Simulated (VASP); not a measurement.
Wanted: the native input for a VASP 6.6.1 run.

```yaml
Task: single point
Functional: r2SCAN50
Potentials_or_basis: VASP PAW PBE potentials, release 64 (Cd, Se)
Cutoff: 500 eV
k_mesh: 4 × 4 × 4
Occupations: methfessel-paxton, width 0.025 eV
Spin: no spin polarisation
Dipole_correction: no
Grid_for_exact_exchange_PRECFOCK: Normal
Second_try: not_converged
Further_INCAR_settings: ALGO = All; EDIFF = 1e-06; NBANDS = 16
Share_of_exact_exchange: 0.5
```

Crystal: CdSe.

```
CELL_PARAMETERS angstrom
0.00000 3.09588 3.09588
3.09588 0.00000 3.09588
3.09588 3.09588 0.00000
ATOMIC_POSITIONS crystal
Cd 0.00000 0.00000 0.00000
Se 0.50000 0.50000 0.50000
```

The input as run:

POSCAR

```
CdSe
1.0
    0.0000000000      3.0958774050      3.0958774050
    3.0958774050      0.0000000000      3.0958774050
    3.0958774050      3.0958774050      0.0000000000
Cd Se
1 1
Direct
    0.0000000000      0.0000000000      0.0000000000
    0.5000000000      0.5000000000      0.5000000000
```

INCAR.step1

```
SYSTEM = CdSe
PREC     = Accurate       ! precision mode
ENCUT    = 500            ! plane-wave cutoff, eV
EDIFF    = 1E-5           ! SCF threshold, eV
ISMEAR   = 1              ! smearing method
SIGMA    = 0.025          ! smearing width, eV
LREAL    = .FALSE.        ! projectors in reciprocal space
LASPH    = .TRUE.         ! aspherical terms in the spheres
NELM     = 300            ! most SCF steps
ALGO     = All            ! electronic algorithm
ISIF     = 2              ! what is computed and relaxed
LWAVE    = .TRUE.         ! write WAVECAR
LCHARG   = .FALSE.        ! write CHGCAR
NBANDS   = 16             ! bands
GGA      = PE             ! functional
GGA_COMPAT= .FALSE.      
ISEARCH  = 1            
KPAR     = 4
```

INCAR.step2

```
SYSTEM = CdSe
PREC     = Accurate       ! precision mode
ENCUT    = 500            ! plane-wave cutoff, eV
EDIFF    = 1E-6           ! SCF threshold, eV
ISMEAR   = 1              ! smearing method
SIGMA    = 0.025          ! smearing width, eV
LREAL    = .FALSE.        ! projectors in reciprocal space
LASPH    = .TRUE.         ! aspherical terms in the spheres
NELM     = 300            ! most SCF steps
ALGO     = All            ! electronic algorithm
ISIF     = 2              ! what is computed and relaxed
LWAVE    = .FALSE.        ! write WAVECAR
LCHARG   = .FALSE.        ! write CHGCAR
METAGGA  = R2SCAN         ! meta-GGA
LHFCALC  = .TRUE.         ! exact exchange
AEXX     = 0.5            ! exact-exchange fraction
LMIXTAU  = .TRUE.       
PRECFOCK = Normal       
NBANDS   = 16             ! bands
ISTART   = 1            
GGA_COMPAT= .FALSE.      
ISEARCH  = 1            
KPAR     = 4
```

KPOINTS

```
regular mesh
0
G
  4 4 4
  0 0 0
```

Potentials or basis: VASP PAW PBE potentials, release 64 (Cd, Se).

Command:

```sh
$ cat potpaw_PBE.64/Cd/POTCAR potpaw_PBE.64/Se/POTCAR > POTCAR
$ cp INCAR.step1 INCAR
$ mpirun -np 4 vasp_std > vasp.out
$ cp INCAR.step2 INCAR
$ mpirun -np 4 vasp_std > vasp.out
```

Results of the run:

```yaml
Pressure: -11.5 GPa
Band_gap_on_the_k_mesh: 2.56 eV (least direct gap 2.81 eV)
```

Caveat: the k points lie up to 0.44 Å⁻¹ apart; the PAW data sets were made with another functional, which shifts forces and pressure a little.

Run time: 8.1 min on 4 MPI ranks on Intel(R) Xeon(R) Platinum 8488C (Sapphire Rapids), on a shared host, peak memory 0.18 GiB a rank.
